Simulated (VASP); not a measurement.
# ZrSi10N16 (a cell with a defect) in VASP: settings compared

The runs below take ZrSi10N16 (a cell with a defect) through single point, with r2SCANh, PBE.

Everything below comes from runs of VASP 6.6.1. Logs are shortened: lines on timing, memory, paths and dates and some standing lists are left out, and cuts for length are marked.

## 1. The cell of the first run

The cell holds a defect, 27 atoms: a = 7.663 Å, b = 7.663 Å, c = 5.852 Å, α = 90.00°, β = 90.00°, γ = 120.00°.

## 2. Single point, r2SCANh

POSCAR

```
ZrSi10N16
1.0
    7.6633883300      0.0000000000      0.0000000000
   -3.8316941700      6.6366889800      0.0000000000
    0.0000000000      0.0000000000      5.8522780000
Si Zr N
10 1 16
Direct
    0.2312833500      0.8159295500      0.3851335600
    0.8391204500      0.6073464100      0.1246387600
    0.1736749100      0.3992897900      0.3824723800
    0.5931361900      0.7734039200      0.3758559600
    0.7848578400      0.1856684000      0.1246260400
    0.2312744700      0.8159328100      0.8641416100
    0.8169319300      0.5897107000      0.6246363200
    0.1736755700      0.3993119500      0.8667220000
    0.5931407800      0.7734071800      0.8733943600
    0.7578987100      0.1902797200      0.6246250300
    0.3986798000      0.2300749200      0.1245683200
    0.3355582600      0.6579526800      0.3699056700
    0.7105478700      0.3558675000      0.1246614900
    0.9665983700      0.6865274400      0.3789174800
    0.2884938800      0.9245718000      0.1246341300
    0.6724647800      0.7066869300      0.1246232200
    0.3003460700      0.2806374600      0.3971086600
    0.0395042700      0.3374756400      0.1246030300
    0.7095541000      0.0380744200      0.3725293600
    0.3355575800      0.6579619500      0.8793485500
    0.6692090300      0.3451573800      0.6246955500
    0.9665937500      0.6865247800      0.8703563200
    0.3142918900      0.9364441400      0.6246390800
    0.6782556500      0.7203969600      0.6246256900
    0.3003893400      0.2807144200      0.8520292500
    0.0216334600      0.3484625600      0.6245899500
    0.7095661000      0.0380771000      0.8767177700
```

INCAR.step1

```
  ALGO = Normal
  EDIFF = 1E-5
  ENCUT = 580
  GGA = PE
  GGA_COMPAT = False
  ISIF = 2
  ISMEAR = -1
  LASPH = True
  LCHARG = False
  LREAL = False
  LWAVE = True
  NBANDS = 85
  NELECT = 136.0
  NELM = 120
  PREC = Accurate
  SIGMA = 0.01
```

INCAR.step2

```
  AEXX = 0.1
  ALGO = Normal
  EDIFF = 1E-6
  ENCUT = 580
  GGA_COMPAT = False
  ISIF = 2
  ISMEAR = -1
  ISTART = 1
  LASPH = True
  LCHARG = False
  LHFCALC = True
  LMIXTAU = True
  LREAL = False
  LWAVE = False
  METAGGA = R2SCAN
  NBANDS = 85
  NELECT = 136.0
  NELM = 120
  PREC = Accurate
  PRECFOCK = Fast
  SIGMA = 0.01
```

KPOINTS

```
k-points
0
Gamma
  1 1 1
```

Potentials or basis: VASP PAW PBE potentials, release 64 (Si, Zr_sv, N).

Launch:

```console
$ cat potpaw_PBE.64/Si/POTCAR potpaw_PBE.64/Zr_sv/POTCAR potpaw_PBE.64/N/POTCAR > POTCAR
$ cp INCAR.step1 INCAR
$ mpirun -np 1 vasp_gam > vasp.out
$ cp INCAR.step2 INCAR
$ mpirun -np 1 vasp_gam > vasp.out
```

OUTCAR:

```text
AEXX = 0.1
   EDIFF = 1E-6
   ENCUT = 580
   ISIF = 2
   ISMEAR = -1
   ISTART = 1
   LASPH = True
   LHFCALC = True
   LREAL = False
   METAGGA = R2SCAN
   NELECT = 136.0
   NELM = 120
   PREC = Accurate
   PRECFOCK = Fast

 ion  position               nearest neighbor table
   1  0.231  0.816  0.385-  23 1.62  15 1.69  12 1.75  14 1.76   6 2.80   4 2.95   3 3.00   2 3.02
                             6 3.05   7 3.09  11 3.16
   2  0.839  0.607  0.125-  13 1.67  14 1.72  22 1.72  16 1.78   7 2.93   7 2.93   6 3.02   1 3.02
                             5 3.04   4 3.12   9 3.12  11 3.16
   3  0.174  0.399  0.382-  17 1.63  12 1.74  26 1.75  18 1.75   8 2.83   5 2.99   1 3.00   8 3.02
                            11 3.03   4 3.06  10 3.10
   4  0.593  0.773  0.376-  12 1.71  24 1.72  19 1.76  16 1.76   9 2.91   9 2.94   1 2.95   3 3.06
                             7 3.08   5 3.11   2 3.12  10 3.14
   5  0.785  0.186  0.125-  13 1.66  18 1.70  19 1.75  27 1.75  10 2.93  10 2.93   3 2.99   8 2.99
                             2 3.04   9 3.11   4 3.11  11 3.14
   6  0.231  0.816  0.864-  23 1.62  15 1.69  20 1.75  22 1.76   1 2.80   9 2.95   8 3.00   2 3.02
                             1 3.05   7 3.09  11 3.16
   7  0.817  0.590  0.625-  21 1.63  22 1.76  14 1.76  24 1.79  10 2.86   2 2.93   2 2.93   9 3.08
                             4 3.08   6 3.09   1 3.09
   8  0.174  0.399  0.867-  25 1.63  20 1.74  26 1.75  18 1.75   3 2.83   5 2.99   6 3.00   3 3.02
                            11 3.03   9 3.06  10 3.10
   9  0.593  0.773  0.873-  20 1.71  24 1.72  27 1.76  16 1.76   4 2.91   4 2.94   6 2.95   8 3.06
                             7 3.08   5 3.11   2 3.12  10 3.14
  10  0.758  0.190  0.625-  21 1.64  26 1.76  27 1.80  19 1.80   7 2.86   5 2.93   5 2.93   8 3.10
                             3 3.10   9 3.14   4 3.14
  11  0.399  0.230  0.125-  17 1.89  25 1.89  15 2.05  13 2.08   8 3.03   3 3.03   5 3.14   6 3.16
                             1 3.16   2 3.16
  12  0.336  0.658  0.370-   4 1.71   3 1.74   1 1.75
  13  0.711  0.356  0.125-   5 1.66   2 1.67  11 2.08
  14  0.967  0.687  0.379-   2 1.72   7 1.76   1 1.76
  15  0.288  0.925  0.125-   6 1.69   1 1.69  11 2.05
  16  0.672  0.707  0.125-   9 1.76   4 1.76   2 1.78
  17  0.300  0.281  0.397-   3 1.63  11 1.89
  18  0.040  0.337  0.125-   5 1.70   3 1.75   8 1.75
  19  0.710  0.038  0.373-   5 1.75   4 1.76  10 1.80
  20  0.336  0.658  0.879-   9 1.71   8 1.74   6 1.75
  21  0.669  0.345  0.625-   7 1.63  10 1.64
  22  0.967  0.687  0.870-   2 1.72   7 1.76   6 1.76
  23  0.314  0.936  0.625-   6 1.62   1 1.62
  24  0.678  0.720  0.625-   9 1.72   4 1.72   7 1.79
  25  0.300  0.281  0.852-   8 1.63  11 1.89
  26  0.022  0.348  0.625-   3 1.75   8 1.75  10 1.76
  27  0.710  0.038  0.877-   5 1.75   9 1.76  10 1.80

  LATTYP: Found a hexagonal cell.
 ALAT       =     7.6633883300
 C/A-ratio  =     0.7636671597

  Lattice vectors:

 A1 = (   7.6633883300,   0.0000000000,   0.0000000000)
 A2 = (  -3.8316941700,   6.6366889800,   0.0000000000)
 A3 = (   0.0000000000,   0.0000000000,   5.8522780000)

Analysis of symmetry for initial positions (statically):
=====================================================================
 Subroutine PRICEL returns:
 Original cell was already a primitive cell.

 Routine SETGRP: Setting up the symmetry group for a
 hexagonal supercell.

 Subroutine GETGRP returns: Found  1 space group operations
 (whereof  1 operations were pure point group operations)
 out of a pool of 24 trial point group operations.

The static configuration has the point symmetry C_1 .

Analysis of symmetry for dynamics (positions and initial velocities):
=====================================================================
 Subroutine PRICEL returns:
 Original cell was already a primitive cell.

 Routine SETGRP: Setting up the symmetry group for a
 hexagonal supercell.

 Subroutine GETGRP returns: Found  1 space group operations
 (whereof  1 operations were pure point group operations)
 out of a pool of 24 trial point group operations.

The dynamic configuration has the point symmetry C_1 .

 Subroutine INISYM returns: Found  1 space group operations
 (whereof  1 operations are pure point group operations),
 and found     1 'primitive' translations

----------------------------------------------------------------------------------------

                                     Primitive cell

  volume of cell :     297.6441

  direct lattice vectors                    reciprocal lattice vectors
     7.663388330  0.000000000  0.000000000     0.130490582  0.075338772  0.000000000
    -3.831694170  6.636688980  0.000000000     0.000000000  0.150677545  0.000000000
     0.000000000  0.000000000  5.852278000     0.000000000  0.000000000  0.170873632

  length of vectors
     7.663388330  7.663388339  5.852278000     0.150677545  0.150677545  0.170873632

  position of ions in fractional coordinates (direct lattice)
     0.231283350  0.815929550  0.385133560
     0.839120450  0.607346410  0.124638760
     0.173674910  0.399289790  0.382472380
     0.593136190  0.773403920  0.375855960
     0.784857840  0.185668400  0.124626040
     0.231274470  0.815932810  0.864141610
[... 19 lines left out ...]
     0.021633460  0.348462560  0.624589950
     0.709566100  0.038077100  0.876717770

  ion indices of the primitive-cell ions
   primitive index   ion index
                 1           1
                 2           2
                 3           3
                 4           4
                 5           5
                 6           6
[... 19 lines left out ...]
                26          26
                27          27

----------------------------------------------------------------------------------------

 KPOINTS: k-points

Automatic generation of k-mesh.
 Grid dimensions read from file:
 generate k-points for:    1    1    1

 Generating k-lattice:

  Cartesian coordinates                     Fractional coordinates (reciprocal lattice)
     0.130490582  0.075338772  0.000000000     1.000000000  0.000000000  0.000000000
     0.000000000  0.150677545  0.000000000     0.000000000  1.000000000  0.000000000
     0.000000000  0.000000000  0.170873632     0.000000000  0.000000000  1.000000000

  Length of vectors
     0.150677545  0.150677545  0.170873632

  Shift w.r.t. Gamma in fractional coordinates (k-lattice)
     0.000000000  0.000000000  0.000000000

 Subroutine IBZKPT returns following result:
 ===========================================

 Found      1 irreducible k-points:

 Following reciprocal coordinates:
            Coordinates               Weight
  0.000000  0.000000  0.000000      1.000000
   k-points           NKPTS =      1   k-points in BZ     NKDIM =      1   number of bands    NBANDS=     85
   number of dos      NEDOS =    301   number of ions     NIONS =     27
   total plane-waves  NPLWV = 172800
   dimension x,y,z NGX =    60 NGY =   60 NGZ =   48
   dimension x,y,z NGXF=   120 NGYF=  120 NGZF=   96
   ions per type =              10   1  16
   NGX,Y,Z   is equivalent  to a cutoff of  13.02, 13.02, 13.64 a.u.
   NGXF,Y,Z  is equivalent  to a cutoff of  26.03, 26.03, 27.27 a.u.
 SYSTEM =  unknown system
   PREC   = accura    normal or accurate (medium, high low for compatibility)
   ISTART =      1    job   : 0-new  1-cont  2-samecut
   ICHARG =      0    charge: 1-file 2-atom 10-const
   ISPIN  =      1    spin polarized calculation?
   LNONCOLLINEAR =      F non collinear calculations
   LSORBIT =      F    spin-orbit coupling
   LASPH  =      T    aspherical Exc in radial PAW
   ENCUT  =  580.0 eV  42.63 Ry    6.53 a.u.  15.05 15.05 11.49*2*pi/ulx,y,z
   NELM   =    120;   NELMIN=  2; NELMDL=  0     # of ELM steps
   EDIFF  = 0.1E-05   stopping-criterion for ELM
   LREAL  =      F    real-space projection
   EDIFFG = 0.1E-04   stopping-criterion for IOM
   NSW    =      0    number of steps for IOM
   IBRION =     -1    ionic relax: 0-MD 1-quasi-New 2-CG
   NFREE  =      0    steps in history (QN), initial steepest desc. (CG)
   ISIF   =      2    stress and relaxation
   ISYM   =      3    0-nonsym 1-usesym 2-fastsym
   POTIM  = 0.5000    time-step for ionic-motion
   TEBEG  =    0.0;   TEEND  =   0.0 temperature during run
   PSTRESS=    0.0 pullay stress
   NELECT =     136.0000    total number of electrons
   NUPDOWN=      -1.0000    fix difference up-down
   EMIN   =  10.00;   EMAX   =-10.00  energy-range for DOS
   EFERMI =   0.00;   METHOD = LEGACY
   ISMEAR =    -1;   SIGMA  =   0.01  broadening in eV -4-tet -1-fermi 0-gaus
   EFERMI_NEDOS =   21; number of points for ismear=-14 and -15
   IALGO  =     38    algorithm
   IMIX   =      1    mixing-type and parameters
     AMIX     =   0.40;   BMIX     =  1.00
     AMIX_MAG =   1.60;   BMIX_MAG =  1.00
  volume/ion in A,a.u.               =      11.02        74.39
  Fermi-wavevector in a.u.,A,eV,Ry     =   1.260923  2.382800 21.632283  1.589928
  Thomas-Fermi vector in A             =   2.394409
   LORBIT       =      0    0 simple, 1 ext, 2 COOP (PROOUT), +10 PAW based schemes
   METAGGA = R2SCAN    functional components
   LHFCALC =     T    Hartree Fock is set to
   PRECFOCK=fast      Normal, Fast or Accurate (Low or Medium for compatibility)
   ENCUT4O =  -1.0   cutoff for four orbital integrals eV
   NKREDX  =     1    reduce k-point grid by
   NKREDY  =     1    reduce k-point grid by
   NKREDZ  =     1    reduce k-point grid by
   AEXX    =    0.1000 exact exchange contribution
   HFSCREEN=    0.0000 screening length (either q_TF or 0.3 A-1)
   HFSCREENC=   0.0000 screening length for correlation (either q_TF or 0.3 A-1)
   ENCUTFOCK=  -1.0 apply spherical cutoff to Coloumb kernel
   IVDW    =     0    specifies the selected vdW correction
   LEPSILON=     F    determine dielectric tensor
   LRPA    =     F    only Hartree local field effects (RPA)
 non-spin polarized calculation
  energy-cutoff  :      580.00
  volume of cell :      297.64
 maximum number of plane-waves:      4704
  NGX = 32; NGY = 32; NGZ = 24

 number of electron     135.9999999 magnetization

 Free energy of the ion-electron system (eV)
  ---------------------------------------------------
  ext. energy  EPLUGINS =         0.00000000
  ---------------------------------------------------
  free energy    TOTEN  =      -269.97422219 eV

  energy without entropy =     -269.97422219  energy(sigma->0) =     -269.97422219

 E-fermi :   6.3976     XC(G=0): -10.3583

 val. band max:        5.9956000863   @ k =   0.0000   0.0000   0.0000
 cond. band min:      10.5424310003   @ k =   0.0000   0.0000   0.0000
 fundamental gap:      4.5468309140
 Fermi energy:         6.3976458979

 k-point     1 :       0.0000    0.0000    0.0000
  band No.  band energies     occupation
      1     -43.2587      2.00000
      2     -20.7481      2.00000
      3     -20.6666      2.00000
      4     -20.6160      2.00000
      5     -14.3482      2.00000
      6     -12.9891      2.00000
[... 72 lines left out ...]
     79      13.0458      0.00000
     80      13.0601      0.00000
 [bands above 80 left out]

------------------------ aborting loop because EDIFF is reached ----------------------------------------

  FORCE on cell =-STRESS in cart. coord.  units (eV):
  Direction    XX          YY          ZZ          XY          YZ          ZX
  --------------------------------------------------------------------------------------
  -------------------------------------------------------------------------------------
  Total       56.5173230     40.8001688     61.5265280     -3.7237456      0.0033947      0.0011526
  in kB      304.2250129    219.6217234    331.1888775    -20.0444127      0.0182733      0.0062043
  external PRESSURE =     285.0118713 kB  Pullay stress =       0.0000000 kB

 VOLUME and BASIS-vectors are now :
 -----------------------------------------------------------------------------
  energy-cutoff  :      580.00
  volume of cell :      297.64
      direct lattice vectors                 reciprocal lattice vectors
     7.663388330  0.000000000  0.000000000     0.130490582  0.075338772  0.000000000
    -3.831694170  6.636688980  0.000000000     0.000000000  0.150677545  0.000000000
     0.000000000  0.000000000  5.852278000     0.000000000  0.000000000  0.170873632

 POSITION                                       TOTAL-FORCE (eV/Angst)
 -----------------------------------------------------------------------------------
     -1.35398      5.41507      2.25391         0.036788      0.097612      0.032423
      4.10334      4.03077      0.72942        -0.009542     -0.098202     -0.000248
     -0.19902      2.64996      2.23833         0.236498     -0.085037     -0.008753
      1.58199      5.13284      2.19961         0.004498     -0.003095      0.027027
      5.30325      1.23222      0.72935         0.028007      0.165250     -0.000184
     -1.35406      5.41509      5.05720         0.038465      0.095917     -0.032747
[... 19 lines left out ...]
     -1.16942      2.31264      3.65527         0.115158     -0.036247      0.001147
      5.29178      0.25271      5.13080        -0.058326      0.036786      0.047641
 -----------------------------------------------------------------------------------
    total drift:                               -0.000622     -0.000791      0.000016

  FREE ENERGIE OF THE ION-ELECTRON SYSTEM (eV)
  ---------------------------------------------------
  free  energy   TOTEN  =      -269.9742221921 eV

  energy  without entropy=     -269.9742221921  energy(sigma->0) =     -269.97422219
```

Run time: 4.8 min. Hardware: 1 thread of Intel Xeon 8481C, shared host; peak memory 0.51 GiB.

Results:

```
Free energy   : -269.9742 eV
Largest force : 0.570 eV/Å
```

Forces on the atoms (eV/Å):
```
Si   0.037  0.098  0.032
Si  -0.010 -0.098  0.000
Si   0.236 -0.085 -0.009
Si   0.004 -0.003  0.027
Si   0.028  0.165  0.000
Si   0.038  0.096 -0.033
Si  -0.076 -0.054  0.001
Si   0.235 -0.085  0.009
Si   0.003 -0.004 -0.027
Si  -0.015  0.161  0.000
Zr  -0.053 -0.021 -0.001
N    0.006  0.005  0.048
N    0.232  0.093  0.000
N    0.016 -0.131 -0.062
N    0.005 -0.223  0.000
N   -0.047  0.004  0.001
N   -0.438  0.291 -0.220
N   -0.094 -0.040 -0.001
N   -0.058  0.037 -0.047
N    0.005  0.006 -0.047
N    0.519  0.193 -0.002
N    0.016 -0.131  0.062
N   -0.098 -0.526 -0.001
N   -0.112 -0.037  0.000
N   -0.438  0.289  0.222
N    0.115 -0.036  0.001
N   -0.058  0.037  0.048
```

Caveat: the k points lie up to 1.07 Å⁻¹ apart, too coarse for converged energies, forces and pressures; the cell carries a net charge on a neutralising background, which shifts energy and pressure; the cell is charged against a uniform background, so pressure and absolute levels hang on convention; the PAW data sets were made with another functional, which shifts forces and pressure a little.

[end of part 1 of 2]
